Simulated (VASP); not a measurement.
# SnSe in VASP: elastic constants with LDA

Aim: the elastic constants of SnSe with LDA.

Program: VASP 6.6.1. These are calculated values, not measurements. Logs are shortened: lines on timing, memory, paths and dates and some standing lists are left out, and cuts for length are marked.

## 1. The cell of the first run

The cell holds a slab with vacuum, 4 atoms: a = 4.285 Å, b = 4.285 Å, c = 10.991 Å, α = 90.00°, β = 90.00°, γ = 90.00°.

## 2. Elastic constants, LDA

The input, INCAR:

```
SYSTEM = SnSe
  ALGO = Normal
  EDIFF = 1E-8
  ENCUT = 500
  GGA_COMPAT = .FALSE.
  IBRION = 6
  ISIF = 3
  ISMEAR = 0
  LASPH = .TRUE.
  LCHARG = .FALSE.
  LREAL = .FALSE.
  LWAVE = .FALSE.
  NBANDS = 28
  NELM = 120
  NFREE = 2
  NSW = 1
  POTIM = 0.015
  PREC = Accurate
  SIGMA = 0.01
```

The input, KPOINTS:

```
k-points
0
G
  6 6 2
  0 0 0
```

The input, POSCAR:

```
SnSe
1.0
    4.2853300000      0.0000000000      0.0000000000
    0.0000000000      4.2853300000      0.0000000000
    0.0000000000      0.0000000000     10.9906900000
Sn Se
2 2
Direct
    0.5000000000      0.0000000000      0.3722300000
    0.0000000000      0.5000000000      0.6277700000
    0.5000000000      0.0000000000      0.6160400000
    0.0000000000      0.5000000000      0.3839600000
```

Potentials or basis: VASP PAW LDA potentials, release 64 (Sn_d, Se).

The run is started by

```sh
$ cat potpaw_LDA.64/Sn_d/POTCAR potpaw_LDA.64/Se/POTCAR > POTCAR
$ mpirun -np 1 vasp_std > vasp.out
```

OUTCAR:

```text
SYSTEM = SnSe
   EDIFF = 1E-8
   ENCUT = 500
   IBRION = 6
   ISIF = 3
   ISMEAR = 0
   LASPH = .TRUE.
   LREAL = .FALSE.
   NELM = 120
   NFREE = 2
   NSW = 1
   POTIM = 0.015
   PREC = Accurate

 ion  position               nearest neighbor table
   1  0.500  0.000  0.372-   3 2.68   4 3.03   4 3.03   4 3.03   4 3.03
   2  0.000  0.500  0.628-   4 2.68   3 3.03   3 3.03   3 3.03   3 3.03
   3  0.500  0.000  0.616-   1 2.68   2 3.03   2 3.03   2 3.03   2 3.03
   4  0.000  0.500  0.384-   2 2.68   1 3.03   1 3.03   1 3.03   1 3.03

  LATTYP: Found a simple tetragonal cell.
 ALAT       =     4.2853300000
 C/A-ratio  =     2.5647243036

  Lattice vectors:

 A1 = (   4.2853300000,   0.0000000000,   0.0000000000)
 A2 = (   0.0000000000,   4.2853300000,   0.0000000000)
 A3 = (   0.0000000000,   0.0000000000,  10.9906900000)

Analysis of symmetry for initial positions (statically):
=====================================================================
 Subroutine PRICEL returns:
 Original cell was already a primitive cell.

 Routine SETGRP: Setting up the symmetry group for a
 simple tetragonal supercell.

 Subroutine GETGRP returns: Found 16 space group operations
 (whereof  8 operations were pure point group operations)
 out of a pool of 16 trial point group operations.

The static configuration has the point symmetry D_2d.
 The point group associated with its full space group is D_4h.

Analysis of symmetry for dynamics (positions and initial velocities):
=====================================================================
 Subroutine PRICEL returns:
 Original cell was already a primitive cell.

 Routine SETGRP: Setting up the symmetry group for a
 simple tetragonal supercell.

 Subroutine GETGRP returns: Found 16 space group operations
 (whereof  8 operations were pure point group operations)
 out of a pool of 16 trial point group operations.

The dynamic configuration has the point symmetry D_2d.
 The point group associated with its full space group is D_4h.

 Subroutine INISYM returns: Found 16 space group operations
 (whereof  8 operations are pure point group operations),
 and found     1 'primitive' translations

----------------------------------------------------------------------------------------

                                     Primitive cell

  volume of cell :     201.8336

  direct lattice vectors                    reciprocal lattice vectors
     4.285330000  0.000000000  0.000000000     0.233354257  0.000000000  0.000000000
     0.000000000  4.285330000  0.000000000     0.000000000  0.233354257  0.000000000
     0.000000000  0.000000000 10.990690000     0.000000000  0.000000000  0.090986098

  length of vectors
     4.285330000  4.285330000 10.990690000     0.233354257  0.233354257  0.090986098

  position of ions in fractional coordinates (direct lattice)
     0.500000000  0.000000000  0.372230000
     0.000000000  0.500000000  0.627770000
     0.500000000  0.000000000  0.616040000
     0.000000000  0.500000000  0.383960000

  ion indices of the primitive-cell ions
   primitive index   ion index
                 1           1
                 2           2
                 3           3
                 4           4

----------------------------------------------------------------------------------------
[... 92 lines left out ...]
   AEXX    =    0.0000 exact exchange contribution
   IVDW    =     0    specifies the selected vdW correction
   LEPSILON=     F    determine dielectric tensor
   LRPA    =     F    only Hartree local field effects (RPA)
 finite differences with symmetry
 non-spin polarized calculation
 Gauss-broadening in eV      SIGMA  =   0.01
  energy-cutoff  :      500.00
  volume of cell :      201.83
 maximum number of plane-waves:      5150
 NGX is ok and might be reduce to    32

--------------------------------------- Ionic step        1  -------------------------------------------

 number of electron      40.0000033 magnetization

 Free energy of the ion-electron system (eV)
  ---------------------------------------------------
  ext. energy  EPLUGINS =         0.00000000
  ---------------------------------------------------
  free energy    TOTEN  =       -18.43200659 eV

  energy without entropy =      -18.43200659  energy(sigma->0) =      -18.43200659

------------------------ aborting loop because EDIFF is reached ----------------------------------------

  FORCE on cell =-STRESS in cart. coord.  units (eV):
  Direction    XX          YY          ZZ          XY          YZ          ZX
  --------------------------------------------------------------------------------------
  -------------------------------------------------------------------------------------
  Total       -2.2007431     -2.2007431     -0.6973729      0.0000000      0.0000000      0.0000000
  in kB      -17.4697393    -17.4697393     -5.5358220      0.0000000      0.0000000      0.0000000
  external PRESSURE =     -13.4917669 kB  Pullay stress =       0.0000000 kB
[... 95 lines left out ...]
  FREE ENERGIE OF THE ION-ELECTRON SYSTEM (eV)
  ---------------------------------------------------
  free  energy   TOTEN  =       -18.4588081123 eV

  energy  without entropy=      -18.4588081123  energy(sigma->0) =      -18.45880811

[... ionic steps 4 to 18 ...]

--------------------------------------- Ionic step       19  -------------------------------------------

 number of electron      40.0000033 magnetization

------------------------ aborting loop because EDIFF is reached ----------------------------------------
[... 71 lines left out ...]
--------------------------------------- Ionic step       21  -------------------------------------------

 number of electron      40.0000033 magnetization

 Free energy of the ion-electron system (eV)
  ---------------------------------------------------
  ext. energy  EPLUGINS =         0.00000000
  ---------------------------------------------------
  free energy    TOTEN  =       -18.43165086 eV

  energy without entropy =      -18.43165086  energy(sigma->0) =      -18.43165086

 E-fermi :   0.4657     XC(G=0):  -6.2314

 val. band max:        0.3959920205   @ k =   0.3333   0.0000   0.5000
 cond. band min:       1.8371518642   @ k =   0.3333   0.0000   0.5000
 fundamental gap:      1.4411598437
 Fermi energy:         0.4657007109

 k-point     1 :       0.0000    0.0000    0.0000
  band No.  band energies     occupation
      1     -20.5687      2.00000
      2     -20.5627      2.00000
      3     -20.5541      2.00000
      4     -20.5426      2.00000
      5     -20.5363      2.00000
      6     -20.5212      2.00000
[... 640 lines left out ...]
  FREE ENERGIE OF THE ION-ELECTRON SYSTEM (eV)
  ---------------------------------------------------
  free  energy   TOTEN  =       -18.4316508612 eV

  energy  without entropy=      -18.4316508612  energy(sigma->0) =      -18.43165086

 INTERNAL STRAIN TENSORS FROM STRAINED CELLS
 ============================================

 INTERNAL STRAIN TENSOR FOR ION    1 for displacements in x,y,z  (eV/Angst):
          X           Y           Z          XY          YZ          ZX
  --------------------------------------------------------------------------------
  x     0.00000     0.00000    -0.00000     0.00000     0.00000     0.32319
  y     0.00000     0.00000    -0.00000     0.00000     0.10378     0.00000
  z     2.72254     2.72226    14.30394    -0.00014    -0.00030    -0.00048

 INTERNAL STRAIN TENSORS FROM DISPLACED ATOMS
 ============================================

 INTERNAL STRAIN TENSOR FOR ION    1 for displacements in x,y,z  (eV/Angst):
          X           Y           Z          XY          YZ          ZX
  --------------------------------------------------------------------------------
  x     0.00000     0.00000     0.00000     0.00000     0.00000     0.32213
  y     0.00000     0.00000     0.00000     0.00000     0.32213     0.00000
  z     2.70983     2.70983    14.46397     0.00000     0.00000     0.00000

 INTERNAL STRAIN TENSOR FOR ION    4 for displacements in x,y,z  (eV/Angst):
          X           Y           Z          XY          YZ          ZX
  --------------------------------------------------------------------------------
  x     0.00000     0.00000     0.00000     0.00000     0.00000     3.04864
  y     0.00000     0.00000     0.00000     0.00000     3.04864     0.00000
  z     1.45173     1.45173    13.09513     0.00000     0.00000     0.00000

 Eigenvectors and eigenvalues of the dynamical matrix
 ----------------------------------------------------

   1 f  =    5.856258 THz    36.795957 2PiTHz  195.343756 cm-1    24.219528 meV
             X         Y         Z           dx          dy          dz
      2.142665  0.000000  4.091065     0.000000    0.000000   -0.448013
      0.000000  2.142665  6.899625     0.000000    0.000000   -0.448013
      2.142665  0.000000  6.770705    -0.000000   -0.000000    0.547069
      0.000000  2.142665  4.219985     0.000000    0.000000    0.547069
[... 71 lines left out ...]
  12 f/i=    1.590561 THz     9.993787 2PiTHz   53.055393 cm-1     6.578027 meV
             X         Y         Z           dx          dy          dz
      2.142665  0.000000  4.091065    -0.055701    0.430204   -0.000000
      0.000000  2.142665  6.899625    -0.055701    0.430204   -0.000000
      2.142665  0.000000  6.770705     0.071702   -0.553788   -0.000000
      0.000000  2.142665  4.219985     0.071702   -0.553788   -0.000000

--------------------------------------------------------------------------------------------------------

 ELASTIC MODULI CONTR FROM IONIC RELAXATION (kBar)
 Direction    XX          YY          ZZ          XY          YZ          ZX
 --------------------------------------------------------------------------------
 XX         -21.4354    -21.4354    -90.3093      0.0000      0.0000     -0.0000
 YY         -21.4354    -21.4354    -90.3093      0.0000      0.0000     -0.0000
 ZZ         -90.3093    -90.3093   -589.1258      0.0000      0.0000     -0.0000
 XY           0.0000      0.0000      0.0000      0.0000      0.0000      0.0000
 YZ           0.0000      0.0000      0.0000      0.0000    -66.6305     -0.0000
 ZX          -0.0000     -0.0000     -0.0000      0.0000     -0.0000    -66.6305
 --------------------------------------------------------------------------------

 TOTAL ELASTIC MODULI (kBar)
 Direction    XX          YY          ZZ          XY          YZ          ZX
 --------------------------------------------------------------------------------
 XX         421.5803    220.3447      0.0498      0.0000      0.0000     -0.0000
 YY         220.3447    421.5803      0.0498      0.0000      0.0000     -0.0000
 ZZ           0.0498      0.0498      0.9907      0.0000      0.0000     -0.0000
 XY           0.0000      0.0000      0.0000    276.5523      0.0000      0.0000
 YZ           0.0000      0.0000      0.0000      0.0000      8.6944     -0.0000
 ZX          -0.0000     -0.0000     -0.0000      0.0000     -0.0000      8.6943
 --------------------------------------------------------------------------------
```

It took 57 min on 1 thread of Oxide Virtual Turin-like, shared host; peak memory 0.42 GiB.

Results:

* Voigt bulk modulus: 13 GPa
* Highest phonon frequency at Γ, LO-TO splitting left out: 195 cm⁻¹
* Most unstable mode: 53i cm⁻¹

Phonon frequencies in cm⁻¹ (negative: imaginary):
```
              q point                           frequencies
(0.000, 0.000, 0.000)  -53 -53 0 1 1 32 32 57 94 94 170 195
```

Elastic tensor in Voigt notation (GPa, in the Cartesian axes of the cell as first typed):
```
40 20 -1  0  0  0
20 40 -1  0  0  0
-1 -1  0  0  0  0
 0  0  0  1  0  0
 0  0  0  0  1  0
 0  0  0  0  0 28
```

Clamped-ion elastic tensor (GPa):
```
43 22  8  0  0  0
22 43  8  0  0  0
 8  8 58  0  0  0
 0  0  0  8  0  0
 0  0  0  0  8  0
 0  0  0  0  0 28
```

Pressure term: the pressures along x, y and z are −1.7, −1.7 and −0.55 GPa, from OUTCAR's first "in kB" line. VASP's IBRION = 6 tables leave the pressure out of the nine constants of the upper-left block (C11, C12, …, C33). This is a convention, and it matters only for a stressed cell: the moduli and the test of stability need the slopes of stress against strain, which include it. So each of those nine had the mean of the pressures along its two axes added, and the others, such as C44, are unchanged. For a stress that isn't hydrostatic this is approximate, and the constants may still be off by about 1.2 GPa. That makes C11 40 GPa in place of 42, and the Voigt bulk modulus 13 GPa in place of 14. The least eigenvalue changes sign, from 0.10 GPa as printed to −0.50 GPa, which is too near zero to tell whether the cell is mechanically stable. The table in the OUTCAR excerpt is as VASP printed it.

Caveat: the cell is under stress, which shifts elastic constants; some modes are imaginary; there is no dipole correction, which matters where the two faces differ; spin-orbit coupling is left out, which moves the levels of the heavy elements.
